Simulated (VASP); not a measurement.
# WS2 in VASP: single point with PBEsol+D4

Aim: the single point of WS2 with PBEsol+D4.

All numbers are computed with VASP 6.6.1; they aren't measurements. Logs are shortened: lines on timing, memory, paths and dates and some standing lists are left out, and cuts for length are marked.

## Step 1: The cell of the first run

The cell holds a slab with vacuum, 3 atoms: a = 3.131 Å, b = 3.131 Å, c = 25.131 Å, α = 90.00°, β = 90.00°, γ = 120.00°.

## Step 2: Single point, PBEsol+D4

INCAR

```
SYSTEM = WS2
  PREC = Accurate
  ENCUT = 400
  EDIFF = 1E-6
  ISMEAR = 0
  SIGMA = 0.04
  LREAL = .FALSE.
  LASPH = .TRUE.
  NELM = 120
  ALGO = Normal
  ISIF = 2
  LWAVE = .FALSE.
  LCHARG = .FALSE.
  LDIPOL = .TRUE.
  IDIPOL = 3
  DIPOL = 0.5 0.5 0.649
  GGA = PS
  IVDW = 13
  NBANDS = 20
  GGA_COMPAT = .FALSE.
  NELMDL = -8
```

KPOINTS

```
regular mesh
0
G
  12 12 1
  0 0 0
```

POSCAR

```
WS2
1.0
    3.1307378595      0.0000000000      0.0000000000
   -1.5653689297      2.7112985190      0.0000000000
    0.0000000000      0.0000000000     25.1312758847
S W
2 1
Direct
    0.3333333333      0.6666666667      0.5853142622
    0.3333333333      0.6666666667      0.7115283933
    0.6666666667      0.3333333333      0.6491303062
```

Potentials or basis: VASP PAW PBE potentials, release 64 (S, W_sv).

The run is started by

```
> cat potpaw_PBE.64/S/POTCAR potpaw_PBE.64/W_sv/POTCAR > POTCAR
> mpirun -np 1 vasp_std > vasp.out
```

OUTCAR:

```text
SYSTEM = WS2
   PREC = Accurate
   ENCUT = 400
   EDIFF = 1E-6
   ISMEAR = 0
   LREAL = .FALSE.
   LASPH = .TRUE.
   NELM = 120
   ISIF = 2
   GGA = PS
   IVDW = 13
   NELMDL = -8

 ion  position               nearest neighbor table
   1  0.333  0.667  0.585-   3 2.42   3 2.42   3 2.42
   2  0.333  0.667  0.712-   3 2.39   3 2.39   3 2.39
   3  0.667  0.333  0.649-   2 2.39   2 2.39   2 2.39   1 2.42   1 2.42   1 2.42

  LATTYP: Found a hexagonal cell.
 ALAT       =     3.1307378595
 C/A-ratio  =     8.0272692932

  Lattice vectors:

 A1 = (   3.1307378595,   0.0000000000,   0.0000000000)
 A2 = (  -1.5653689297,   2.7112985190,   0.0000000000)
 A3 = (   0.0000000000,   0.0000000000,  25.1312758847)

Analysis of symmetry for initial positions (statically):
=====================================================================
 Subroutine PRICEL returns:
 Original cell was already a primitive cell.

 Routine SETGRP: Setting up the symmetry group for a
 hexagonal supercell.

 Subroutine GETGRP returns: Found  6 space group operations
 (whereof  6 operations were pure point group operations)
 out of a pool of 24 trial point group operations.

The static configuration has the point symmetry C_3v.

Analysis of symmetry for dynamics (positions and initial velocities):
=====================================================================
 Subroutine PRICEL returns:
 Original cell was already a primitive cell.

 Routine SETGRP: Setting up the symmetry group for a
 hexagonal supercell.

 Subroutine GETGRP returns: Found  6 space group operations
 (whereof  6 operations were pure point group operations)
 out of a pool of 24 trial point group operations.

The dynamic configuration has the point symmetry C_3v.

 Subroutine INISYM returns: Found  6 space group operations
 (whereof  6 operations are pure point group operations),
 and found     1 'primitive' translations

----------------------------------------------------------------------------------------

                                     Primitive cell

  volume of cell :     213.3234

  direct lattice vectors                    reciprocal lattice vectors
     3.130737859  0.000000000  0.000000000     0.319413520  0.184413482  0.000000000
    -1.565368930  2.711298519  0.000000000     0.000000000  0.368826964  0.000000000
     0.000000000  0.000000000 25.131275885     0.000000000  0.000000000  0.039791056

  length of vectors
     3.130737859  3.130737860 25.131275885     0.368826964  0.368826964  0.039791056

  position of ions in fractional coordinates (direct lattice)
     0.333333333  0.666666667  0.585314262
     0.333333333  0.666666667  0.711528393
     0.666666667  0.333333333  0.649130306

  ion indices of the primitive-cell ions
   primitive index   ion index
                 1           1
                 2           2
                 3           3

----------------------------------------------------------------------------------------

 KPOINTS: regular mesh

Automatic generation of k-mesh.
 Grid dimensions read from file:
 generate k-points for:   12   12    1

 Generating k-lattice:

  Cartesian coordinates                     Fractional coordinates (reciprocal lattice)
     0.026617793  0.015367790  0.000000000     0.083333333  0.000000000  0.000000000
     0.000000000  0.030735580  0.000000000     0.000000000  0.083333333  0.000000000
     0.000000000  0.000000000  0.039791056     0.000000000  0.000000000  1.000000000

  Length of vectors
     0.030735580  0.030735580  0.039791056

  Shift w.r.t. Gamma in fractional coordinates (k-lattice)
     0.000000000  0.000000000  0.000000000

 Subroutine IBZKPT returns following result:
 ===========================================

 Found     19 irreducible k-points:

 Following reciprocal coordinates:
            Coordinates               Weight
  0.000000  0.000000  0.000000      1.000000
  0.083333 -0.000000  0.000000      6.000000
  0.166667 -0.000000  0.000000      6.000000
  0.250000 -0.000000  0.000000      6.000000
  0.333333  0.000000  0.000000      6.000000
  0.416667  0.000000  0.000000      6.000000
[... 11 lines left out ...]
  0.333333  0.250000  0.000000     12.000000
  0.333333  0.333333  0.000000      2.000000
   k-points           NKPTS =     19   k-points in BZ     NKDIM =     19   number of bands    NBANDS=     20
   number of dos      NEDOS =    301   number of ions     NIONS =      3
   total plane-waves  NPLWV =  67200
   dimension x,y,z NGX =    20 NGY =   20 NGZ =  168
   dimension x,y,z NGXF=    40 NGYF=   40 NGZF=  336
   ions per type =               2   1
   NGX,Y,Z   is equivalent  to a cutoff of  10.62, 10.62, 11.11 a.u.
   NGXF,Y,Z  is equivalent  to a cutoff of  21.24, 21.24, 22.23 a.u.
 SYSTEM =  WS2
   PREC   = accura    normal or accurate (medium, high low for compatibility)
   ISTART =      0    job   : 0-new  1-cont  2-samecut
   ICHARG =      2    charge: 1-file 2-atom 10-const
   ISPIN  =      1    spin polarized calculation?
   LNONCOLLINEAR =      F non collinear calculations
   LSORBIT =      F    spin-orbit coupling
   LASPH  =      T    aspherical Exc in radial PAW
   ENCUT  =  400.0 eV  29.40 Ry    5.42 a.u.   5.11  5.11 40.98*2*pi/ulx,y,z
   NELM   =    120;   NELMIN=  2; NELMDL= -8     # of ELM steps
   EDIFF  = 0.1E-05   stopping-criterion for ELM
   LREAL  =      F    real-space projection
   EDIFFG = 0.1E-04   stopping-criterion for IOM
   NSW    =      0    number of steps for IOM
   IBRION =     -1    ionic relax: 0-MD 1-quasi-New 2-CG
   NFREE  =      0    steps in history (QN), initial steepest desc. (CG)
   ISIF   =      2    stress and relaxation
   ISYM   =      2    0-nonsym 1-usesym 2-fastsym
   POTIM  = 0.5000    time-step for ionic-motion
   TEBEG  =    0.0;   TEEND  =   0.0 temperature during run
   PSTRESS=    0.0 pullay stress
   NELECT =      26.0000    total number of electrons
   NUPDOWN=      -1.0000    fix difference up-down
   EMIN   =  10.00;   EMAX   =-10.00  energy-range for DOS
   EFERMI =   0.00;   METHOD = LEGACY
   ISMEAR =     0;   SIGMA  =   0.04  broadening in eV -4-tet -1-fermi 0-gaus
   EFERMI_NEDOS =   21; number of points for ismear=-14 and -15
   IALGO  =     38    algorithm
   IMIX   =      4    mixing-type and parameters
     AMIX     =   0.40;   BMIX     =  1.00
     AMIX_MAG =   1.60;   BMIX_MAG =  1.00
  volume/ion in A,a.u.               =      71.11       479.86
  Fermi-wavevector in a.u.,A,eV,Ry     =   0.811683  1.533858  8.963915  0.658829
  Thomas-Fermi vector in A             =   1.921087
   LORBIT       =      0    0 simple, 1 ext, 2 COOP (PROOUT), +10 PAW based schemes
   GGA     = PS    functional components
   LHFCALC =     F    Hartree Fock is set to
   AEXX    =    0.0000 exact exchange contribution
   IVDW    =    13    specifies the selected vdW correction
   LEPSILON=     F    determine dielectric tensor
   LRPA    =     F    only Hartree local field effects (RPA)
 non-spin polarized calculation
 Gauss-broadening in eV      SIGMA  =   0.04
  energy-cutoff  :      400.00
  volume of cell :      213.32
 maximum number of plane-waves:      3902
   NGX = 11   NGY = 11   NGZ = 81

 dipolmoment           0.000000      0.000000     -0.001028 electrons x Angstroem

 number of electron      26.0000000 magnetization

 dipolmoment           0.000000      0.000000      0.000886 electrons x Angstroem

 Free energy of the ion-electron system (eV)
  ---------------------------------------------------
  ext. energy  EPLUGINS =         0.00000000
  ---------------------------------------------------
  free energy    TOTEN  =       -25.23664050 eV

  energy without entropy =      -25.23664050  energy(sigma->0) =      -25.23664050

 E-fermi :  -2.1387     XC(G=0):  -3.1492

 val. band max:       -2.5663873366   @ k =   0.3333   0.3333   0.0000
 cond. band min:      -0.6309826100   @ k =   0.1667   0.1667   0.0000
 fundamental gap:      1.9354047266
 Fermi energy:        -2.1386884642

 k-point     1 :       0.0000    0.0000    0.0000
  band No.  band energies     occupation
      1     -76.4808      2.00000
      2     -40.7638      2.00000
      3     -40.5477      2.00000
      4     -40.5477      2.00000
      5     -17.4629      2.00000
      6     -15.8290      2.00000
[... 12 lines left out ...]
     19       2.8111      0.00000
     20       3.0940      0.00000

 k-point     2 :       0.0833   -0.0000    0.0000
  band No.  band energies     occupation
      1     -76.4794      2.00000
      2     -40.7589      2.00000
      3     -40.5749      2.00000
      4     -40.5540      2.00000
      5     -17.3403      2.00000
      6     -15.7812      2.00000
[... 12 lines left out ...]
     19       2.9549      0.00000
     20       3.3500      0.00000

 k-point     3 :       0.1667   -0.0000    0.0000
  band No.  band energies     occupation
      1     -76.4755      2.00000
      2     -40.7455      2.00000
      3     -40.6488      2.00000
      4     -40.5712      2.00000
      5     -16.9905      2.00000
      6     -15.6453      2.00000
[... 12 lines left out ...]
     19       3.3715      0.00000
     20       3.8180      0.00000

 k-point     4 :       0.2500   -0.0000    0.0000
  band No.  band energies     occupation
      1     -76.4701      2.00000
      2     -40.7483      2.00000
      3     -40.7270      2.00000
      4     -40.5945      2.00000
      5     -16.4682      2.00000
      6     -15.4443      2.00000
[... 314 lines left out ...]
 k-point    18 :       0.3333    0.2500    0.0000
  band No.  band energies     occupation
      1     -76.4575      2.00000
      2     -40.8742      2.00000
      3     -40.7563      2.00000
      4     -40.6832      2.00000
      5     -14.9182      2.00000
      6     -14.8026      2.00000
[... 12 lines left out ...]
     19       5.2569      0.00000
     20       6.6070      0.00000

 k-point    19 :       0.3333    0.3333    0.0000
  band No.  band energies     occupation
      1     -76.4568      2.00000
      2     -40.8420      2.00000
      3     -40.8050      2.00000
      4     -40.6808      2.00000
      5     -14.8312      2.00000
      6     -14.7352      2.00000
[... 12 lines left out ...]
     19       4.6714      0.00000
     20       6.7885      0.00000

------------------------ aborting loop because EDIFF is reached ----------------------------------------

 vacuum level on the upper side and lower side of the slab       (xc-potential included)         0.001        -0.017

  DFT-D4 for vdW energy calculation

  Edisp (eV):   -0.52384

  FORCE on cell =-STRESS in cart. coord.  units (eV):
  Direction    XX          YY          ZZ          XY          YZ          ZX
  --------------------------------------------------------------------------------------
  -------------------------------------------------------------------------------------
  Total      -0.31630    -0.31630    -0.95172    -0.00000     0.00000    -0.00000
  in kB      -2.37562    -2.37562    -7.14797    -0.00000     0.00000    -0.00000
  external pressure =       -3.97 kB  Pullay stress =        0.00 kB

 VOLUME and BASIS-vectors are now :
 -----------------------------------------------------------------------------
  energy-cutoff  :      400.00
  volume of cell :      213.32
      direct lattice vectors                 reciprocal lattice vectors
     3.130737859  0.000000000  0.000000000     0.319413520  0.184413482  0.000000000
    -1.565368930  2.711298519  0.000000000     0.000000000  0.368826964  0.000000000
     0.000000000  0.000000000 25.131275885     0.000000000  0.000000000  0.039791056

 POSITION                                       TOTAL-FORCE (eV/Angst)
 -----------------------------------------------------------------------------------
     -0.00000      1.80753     14.70969        -0.000000      0.000000      0.584123
     -0.00000      1.80753     17.88162        -0.000000     -0.000000      0.001687
      1.56537      0.90377     16.31347         0.000000     -0.000000     -0.585810
 -----------------------------------------------------------------------------------
    total drift:                               -0.000001      0.000000      0.000347

  FREE ENERGIE OF THE ION-ELECTRON SYSTEM (eV)
  ---------------------------------------------------
  free  energy   TOTEN  =       -25.7604791799 eV

  energy  without entropy=      -25.7604791799  energy(sigma->0) =      -25.76047918

 vacuum level on the upper side and lower side of the slab         3.096         3.077
```

It took 2.9 min on 1 thread of AMD EPYC 7R43 (Zen 3), shared host; peak memory 0.2 GiB.

What came out:

```
Free energy                : -25.7605 eV
Largest force              : 0.586 eV/Å
Band gap on the k mesh     : 1.94 eV (least direct gap 2.05 eV)
Dispersion energy per atom : -0.175 eV
```

Forces in eV/Å, atoms in the order of the input:
```
S    0.000  0.000  0.584
S    0.000  0.000  0.002
W    0.000  0.000 -0.586
```

Caveat: the PAW data sets were made with another functional, which shifts forces and pressure a little; spin-orbit coupling is left out, which moves the levels of the heavy elements.
